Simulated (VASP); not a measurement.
# TiH2C2O2 in VASP: single point with LDA

Aim: the single point of TiH2C2O2 with LDA.

All numbers are computed with VASP 6.6.1; they aren't measurements. Logs are shortened: lines on timing, memory, paths and dates and some standing lists are left out, and cuts for length are marked.

## Step 1: The cell of the first run

The cell holds a slab with vacuum, 7 atoms: a = 2.601 Å, b = 2.601 Å, c = 29.280 Å, α = 90.00°, β = 90.00°, γ = 120.00°.

## Step 2: Single point, LDA

File INCAR:

```
SYSTEM = TiH2C2O2
PREC = Accurate
ENCUT = 520
EDIFF = 1E-6
ISMEAR = -1
SIGMA = 0.1
LREAL = .False.
LASPH = .True.
NELM = 100
ALGO = Normal
ISIF = 2
LWAVE = .False.
LCHARG = .False.
GGA = CA
NBANDS = 26
```

File KPOINTS:

```
regular mesh
0
Gamma
  12 12 1
  0 0 0
```

File POSCAR:

```
TiH2C2O2
1.0
    2.6011347866     -0.0000027893      0.0000000000
   -1.3005649777      2.2526501985      0.0000000000
    0.0000000000      0.0000000000     29.2802077803
H O Ti C
2 2 1 2
Direct
    0.6666666667      0.3333333333      0.3822858507
    0.3333333333      0.6666666667      0.5402056168
    0.6666666667      0.3333333333      0.4158564087
    0.3333333333      0.6666666667      0.5067238769
    0.0000000000      0.0000000000      0.4614533070
    0.0000000000      0.0000000000      0.6100562378
    0.6666666667      0.3333333333      0.6100187022
```

Potentials or basis: VASP PAW LDA potentials, release 64 (H, O, Ti_sv, C).

The run is started by

```sh
$ cat potpaw_LDA.64/H/POTCAR potpaw_LDA.64/O/POTCAR potpaw_LDA.64/Ti_sv/POTCAR potpaw_LDA.64/C/POTCAR > POTCAR
$ mpirun -np 1 vasp_std > vasp.out
```

OUTCAR:

```text
SYSTEM = TiH2C2O2
   PREC = Accurate
   ENCUT = 520
   EDIFF = 1E-6
   ISMEAR = -1
   LREAL = .False.
   LASPH = .True.
   NELM = 100
   ISIF = 2
   GGA = CA

 ion  position               nearest neighbor table
   1  0.667  0.333  0.382-   3 0.98
   2  0.333  0.667  0.540-   4 0.98
   3  0.667  0.333  0.416-   1 0.98   5 2.01   5 2.01   5 2.01
   4  0.333  0.667  0.507-   2 0.98   5 2.00   5 2.00   5 2.00
   5  0.000  0.000  0.461-   4 2.00   4 2.00   4 2.00   3 2.01   3 2.01   3 2.01
   6  0.000  0.000  0.610-   7 1.50   7 1.50   7 1.50
   7  0.667  0.333  0.610-   6 1.50   6 1.50   6 1.50

  LATTYP: Found a hexagonal cell.
 ALAT       =     2.6011347866
 C/A-ratio  =    11.2567053161

  Lattice vectors:

 A1 = (   2.6011347866,  -0.0000027893,   0.0000000000)
 A2 = (  -1.3005649777,   2.2526501985,   0.0000000000)
 A3 = (   0.0000000000,   0.0000000000,  29.2802077803)

Analysis of symmetry for initial positions (statically):
=====================================================================
 Subroutine PRICEL returns:
 Original cell was already a primitive cell.

 Routine SETGRP: Setting up the symmetry group for a
 hexagonal supercell.

 Subroutine GETGRP returns: Found  6 space group operations
 (whereof  6 operations were pure point group operations)
 out of a pool of 24 trial point group operations.

The static configuration has the point symmetry C_3v.

Analysis of symmetry for dynamics (positions and initial velocities):
=====================================================================
 Subroutine PRICEL returns:
 Original cell was already a primitive cell.

 Routine SETGRP: Setting up the symmetry group for a
 hexagonal supercell.

 Subroutine GETGRP returns: Found  6 space group operations
 (whereof  6 operations were pure point group operations)
 out of a pool of 24 trial point group operations.

The dynamic configuration has the point symmetry C_3v.

 Subroutine INISYM returns: Found  6 space group operations
 (whereof  6 operations are pure point group operations),
 and found     1 'primitive' translations

----------------------------------------------------------------------------------------

                                     Primitive cell

  volume of cell :     171.5657

  direct lattice vectors                    reciprocal lattice vectors
     2.601134787 -0.000002789  0.000000000     0.384447828  0.221960507  0.000000000
    -1.300564978  2.252650199  0.000000000     0.000000476  0.443921839  0.000000000
     0.000000000  0.000000000 29.280207780     0.000000000  0.000000000  0.034152763

  length of vectors
     2.601134787  2.601134787 29.280207780     0.443921839  0.443921839  0.034152763

  position of ions in fractional coordinates (direct lattice)
     0.666666667  0.333333333  0.382285851
     0.333333333  0.666666667  0.540205617
     0.666666667  0.333333333  0.415856409
     0.333333333  0.666666667  0.506723877
     0.000000000  0.000000000  0.461453307
     0.000000000  0.000000000  0.610056238
     0.666666667  0.333333333  0.610018702

  ion indices of the primitive-cell ions
   primitive index   ion index
                 1           1
                 2           2
                 3           3
                 4           4
                 5           5
                 6           6
                 7           7

----------------------------------------------------------------------------------------

 KPOINTS: regular mesh

Automatic generation of k-mesh.
 Grid dimensions read from file:
 generate k-points for:   12   12    1

 Generating k-lattice:

  Cartesian coordinates                     Fractional coordinates (reciprocal lattice)
     0.032037319  0.018496709  0.000000000     0.083333333  0.000000000  0.000000000
     0.000000040  0.036993487  0.000000000     0.000000000  0.083333333  0.000000000
     0.000000000  0.000000000  0.034152763     0.000000000  0.000000000  1.000000000

  Length of vectors
     0.036993487  0.036993487  0.034152763

  Shift w.r.t. Gamma in fractional coordinates (k-lattice)
     0.000000000  0.000000000  0.000000000

 Subroutine IBZKPT returns following result:
 ===========================================

 Found     19 irreducible k-points:

 Following reciprocal coordinates:
            Coordinates               Weight
  0.000000  0.000000  0.000000      1.000000
  0.083333  0.000000  0.000000      6.000000
  0.166667  0.000000  0.000000      6.000000
  0.250000  0.000000  0.000000      6.000000
  0.333333  0.000000  0.000000      6.000000
  0.416667  0.000000  0.000000      6.000000
[... 11 lines left out ...]
  0.333333  0.250000  0.000000     12.000000
  0.333333  0.333333  0.000000      2.000000
   k-points           NKPTS =     19   k-points in BZ     NKDIM =     19   number of bands    NBANDS=     26
   number of dos      NEDOS =    301   number of ions     NIONS =      7
   total plane-waves  NPLWV =  89600
   dimension x,y,z NGX =    20 NGY =   20 NGZ =  224
   dimension x,y,z NGXF=    40 NGYF=   40 NGZF=  448
   ions per type =               2   2   1   2
   NGX,Y,Z   is equivalent  to a cutoff of  12.78, 12.78, 12.72 a.u.
   NGXF,Y,Z  is equivalent  to a cutoff of  25.57, 25.57, 25.44 a.u.
 SYSTEM =  TiH2C2O2
   PREC   = accura    normal or accurate (medium, high low for compatibility)
   ISTART =      0    job   : 0-new  1-cont  2-samecut
   ICHARG =      2    charge: 1-file 2-atom 10-const
   ISPIN  =      1    spin polarized calculation?
   LNONCOLLINEAR =      F non collinear calculations
   LSORBIT =      F    spin-orbit coupling
   LASPH  =      T    aspherical Exc in radial PAW
   ENCUT  =  520.0 eV  38.22 Ry    6.18 a.u.   4.84  4.84 54.44*2*pi/ulx,y,z
   NELM   =    100;   NELMIN=  2; NELMDL= -5     # of ELM steps
   EDIFF  = 0.1E-05   stopping-criterion for ELM
   LREAL  =      F    real-space projection
   EDIFFG = 0.1E-04   stopping-criterion for IOM
   NSW    =      0    number of steps for IOM
   IBRION =     -1    ionic relax: 0-MD 1-quasi-New 2-CG
   NFREE  =      0    steps in history (QN), initial steepest desc. (CG)
   ISIF   =      2    stress and relaxation
   ISYM   =      2    0-nonsym 1-usesym 2-fastsym
   POTIM  = 0.5000    time-step for ionic-motion
   TEBEG  =    0.0;   TEEND  =   0.0 temperature during run
   PSTRESS=    0.0 pullay stress
   NELECT =      34.0000    total number of electrons
   NUPDOWN=      -1.0000    fix difference up-down
   EMIN   =  10.00;   EMAX   =-10.00  energy-range for DOS
   EFERMI =   0.00;   METHOD = LEGACY
   ISMEAR =    -1;   SIGMA  =   0.10  broadening in eV -4-tet -1-fermi 0-gaus
   EFERMI_NEDOS =   21; number of points for ismear=-14 and -15
   IALGO  =     38    algorithm
   IMIX   =      4    mixing-type and parameters
     AMIX     =   0.40;   BMIX     =  1.00
     AMIX_MAG =   1.60;   BMIX_MAG =  1.00
  volume/ion in A,a.u.               =      24.51       165.40
  Fermi-wavevector in a.u.,A,eV,Ry     =   0.954460  1.803667 12.394819  0.910993
  Thomas-Fermi vector in A             =   2.083208
   LORBIT       =      0    0 simple, 1 ext, 2 COOP (PROOUT), +10 PAW based schemes
   GGA     = CA    functional components
   LHFCALC =     F    Hartree Fock is set to
   AEXX    =    0.0000 exact exchange contribution
   IVDW    =     0    specifies the selected vdW correction
   LEPSILON=     F    determine dielectric tensor
   LRPA    =     F    only Hartree local field effects (RPA)
 non-spin polarized calculation
  energy-cutoff  :      520.00
  volume of cell :      171.57
 maximum number of plane-waves:      4671
 NGX is ok and might be reduce to    20

 number of electron      34.0000008 magnetization

 Free energy of the ion-electron system (eV)
  ---------------------------------------------------
  ext. energy  EPLUGINS =         0.00000000
  ---------------------------------------------------
  free energy    TOTEN  =       -54.06245338 eV

  energy without entropy =      -54.01422473  energy(sigma->0) =      -54.03833906

 E-fermi :  -0.1204     XC(G=0):  -4.0532

 val. band max:       -0.1367452956   @ k =   0.1667   0.1667   0.0000
 cond. band min:      -0.0734984122   @ k =   0.0000   0.0000   0.0000
 fundamental gap:      0.0632468834
 Fermi energy:        -0.1203511523

 k-point     1 :       0.0000    0.0000    0.0000
  band No.  band energies     occupation
      1     -56.7081      2.00000
      2     -33.5419      2.00000
      3     -32.6466      2.00000
      4     -32.6466      2.00000
      5     -22.4772      2.00000
      6     -21.6474      2.00000
[... 18 lines left out ...]
     25       3.5938      0.00000
     26       3.7021      0.00000

 k-point     2 :       0.0833    0.0000    0.0000
  band No.  band energies     occupation
      1     -56.6861      2.00000
      2     -33.5090      2.00000
      3     -32.7689      2.00000
      4     -32.6704      2.00000
      5     -22.3749      2.00000
      6     -21.6167      2.00000
[... 18 lines left out ...]
     25       3.6486      0.00000
     26       3.9222      0.00000

 k-point     3 :       0.1667    0.0000    0.0000
  band No.  band energies     occupation
      1     -56.6257      2.00000
      2     -33.4187      2.00000
      3     -33.0931      2.00000
      4     -32.7347      2.00000
      5     -22.0989      2.00000
      6     -21.5278      2.00000
[... 427 lines left out ...]
 k-point    18 :       0.3333    0.2500    0.0000
  band No.  band energies     occupation
      1     -56.3386      2.00000
      2     -34.0158      2.00000
      3     -33.5243      2.00000
      4     -32.9802      2.00000
      5     -21.0705      2.00000
      6     -20.7557      2.00000
[... 18 lines left out ...]
     25       8.0787      0.00000
     26       8.8961      0.00000

 k-point    19 :       0.3333    0.3333    0.0000
  band No.  band energies     occupation
      1     -56.3270      2.00000
      2     -33.8077      2.00000
      3     -33.8051      2.00000
      4     -32.9635      2.00000
      5     -20.9930      2.00000
      6     -20.7533      2.00000
[... 18 lines left out ...]
     25       8.4357      0.00000
     26       8.6578      0.00000

------------------------ aborting loop because EDIFF is reached ----------------------------------------

  FORCE on cell =-STRESS in cart. coord.  units (eV):
  Direction    XX          YY          ZZ          XY          YZ          ZX
  --------------------------------------------------------------------------------------
  -------------------------------------------------------------------------------------
  Total        0.2318955      0.2318955      0.4350644     -0.0000000      0.0000000     -0.0000000
  in kB        2.1655704      2.1655704      4.0628762     -0.0000000      0.0000000     -0.0000000
  external PRESSURE =       2.7980057 kB  Pullay stress =       0.0000000 kB

 VOLUME and BASIS-vectors are now :
 -----------------------------------------------------------------------------
  energy-cutoff  :      520.00
  volume of cell :      171.57
      direct lattice vectors                 reciprocal lattice vectors
     2.601134787 -0.000002789  0.000000000     0.384447828  0.221960507  0.000000000
    -1.300564978  2.252650199  0.000000000     0.000000476  0.443921839  0.000000000
     0.000000000  0.000000000 29.280207780     0.000000000  0.000000000  0.034152763

 POSITION                                       TOTAL-FORCE (eV/Angst)
 -----------------------------------------------------------------------------------
      1.30057      0.75088     11.19341         0.000000      0.000000     -0.159272
      0.00000      1.50177     15.81733         0.000000      0.000000      0.147874
      1.30057      0.75088     12.17636        -0.000000      0.000000      0.077733
      0.00000      1.50177     14.83698         0.000000     -0.000000     -0.057804
      0.00000      0.00000     13.51145         0.000000      0.000000     -0.009077
      0.00000      0.00000     17.86257         0.000000      0.000000      0.000682
      1.30057      0.75088     17.86147        -0.000000      0.000000     -0.000136
 -----------------------------------------------------------------------------------
    total drift:                               -0.000001      0.000001      0.000106

  FREE ENERGIE OF THE ION-ELECTRON SYSTEM (eV)
  ---------------------------------------------------
  free  energy   TOTEN  =       -54.0624533811 eV

  energy  without entropy=      -54.0142247291  energy(sigma->0) =      -54.03833906
```

Run time: 66 s. Hardware: 1 thread of AMD EPYC 9R45 (Zen 5), shared host; peak memory 0.25 GiB.

Results:

| Item | Value |
| --- | --- |
| Free energy | -54.0625 eV |
| Largest force | 0.159 eV/Å |
| Band gap on the k mesh | zero (bands 17 and 18 overlap by 0.11 eV) |

Forces on the atoms (eV/Å):
```
H    0.000  0.000 -0.159
H    0.000  0.000  0.148
O    0.000  0.000  0.078
O    0.000  0.000 -0.058
Ti   0.000  0.000 -0.009
C    0.000  0.000  0.001
C    0.000  0.000  0.000
```

Levels at points of the mesh, in eV from the Fermi level:
```
           k point  band 14  band 15  band 16  band 17  band 18  band 19  band 20  band 21
(0.00, 0.00, 0.00)    -3.99    -3.21    -3.21    -1.75     0.05     1.13     1.13     2.55
(0.50, 0.00, 0.00)    -5.26    -4.02    -3.20    -2.06     0.27     3.71     3.89     3.93
```

Caveat: there is no dipole correction, which matters where the two faces differ.

The gap in the log of VASP goes by the Fermi energy; the results here count the filled bands.